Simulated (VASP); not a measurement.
## Cd: single point with r2SCAN+D3(BJ)

The system is Cd, a slab with vacuum.

```
Cd
1.0
     3.21606    0.00000    0.00000
    -1.60803    2.78519    0.00000
     0.00000    0.00000   14.00000
Cd
1
Direct
  0.00000 0.00000 0.50000
```

```
Program                : VASP 6.6.1
Task                   : single point
Functional             : r2SCAN
Dispersion             : D3(BJ)
Potentials or basis    : VASP PAW PBE potentials, release 64 (Cd)
Cutoff                 : 440 eV
k mesh                 : 6 × 6 × 1
Occupations            : methfessel-paxton, width 0.02 eV
Spin                   : no spin polarisation
Dipole correction      : yes
Further INCAR settings : ALGO = Normal; EDIFF = 1e-06; NBANDS = 12
```

| Item | Value |
| --- | --- |
| Band gap on the k mesh | zero (bands 6 and 7 overlap by 1.41 eV) |
| Dispersion energy per atom | -0.052 eV |

Levels at points of the mesh, in eV from the Fermi level:
```tsv
k point	band 2	band 3	band 4	band 5	band 6	band 7	band 8	band 9	band 10	band 11
(0.00, 0.00, 0.00)	-9.02	-9.02	-8.72	-8.72	-5.81	-0.13	3.10	4.31	4.65	7.82
(0.50, 0.00, 0.00)	-9.18	-8.82	-8.75	-8.37	-0.34	0.00	4.45	6.45	7.89	8.01
```

Run time: 90 s on 1 thread of Intel Xeon 8259CL, on a shared host, peak memory 0.2 GiB.

Caveat: the k points lie up to 0.38 Å⁻¹ apart, too coarse for converged energies and pressures of a metal; three body term missing.
